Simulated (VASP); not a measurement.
**Se: single point with PBE**

The system is Se.

```
CELL_PARAMETERS angstrom
4.52038 0.00000 0.00000
-2.26019 3.91476 0.00000
0.00000 0.00000 5.04531
ATOMIC_POSITIONS crystal
Se 0.21893 0.00000 0.33333
Se 0.00000 0.21893 0.66667
Se 0.78107 0.78107 0.00000
```

```yaml
Program: VASP 6.6.1
Task: single point
Functional: PBE
Potentials_or_basis: VASP PAW PBE potentials, release 64 (Se)
Cutoff: 500 eV
k_mesh: 8 × 8 × 6
Occupations: fermi-dirac, width 0.6 eV
Spin: no spin polarisation
Dipole_correction: no
Further_INCAR_settings: ALGO = Normal; EDIFF = 1e-06; NBANDS = 16
```

```json
{
  "Pressure": "2.0 GPa",
  "Largest force": "0.440 eV/Å",
  "Band gap on the k mesh": "1.17 eV (least direct gap 1.26 eV)"
}
```

Forces on the atoms (eV/Å):
```
Se   0.440  0.000  0.000
Se  -0.220  0.381  0.000
Se  -0.220 -0.381  0.000
```

Stress tensor (GPa, compression positive):
```
1.34 0.00 0.00
0.00 1.34 0.00
0.00 0.00 3.44
```

Levels at points of the mesh, in eV from the valence-band top:
```
           k point  band 6  band 7  band 8  band 9  band 10  band 11  band 12  band 13
(0.00, 0.00, 0.00)   -3.40   -1.85   -1.85   -0.33     1.95     1.95     2.31     5.89
(0.50, 0.00, 0.00)   -3.07   -2.59   -1.68   -0.87     2.02     2.44     3.86     5.65
(0.00, 0.00, 0.50)   -3.19   -1.33   -1.33   -0.96     1.37     1.39     1.39     6.52
(0.50, 0.00, 0.50)   -3.94   -1.58   -1.13    0.00     1.58     2.66     2.95     6.34
```

It took 43 s on 1 thread of Intel(R) Xeon(R) Processor (Emerald Rapids) (shared host), peak memory 0.23 GiB.

Caveat: so wide a smearing shifts energies and pressures. A k mesh can miss the band edges.
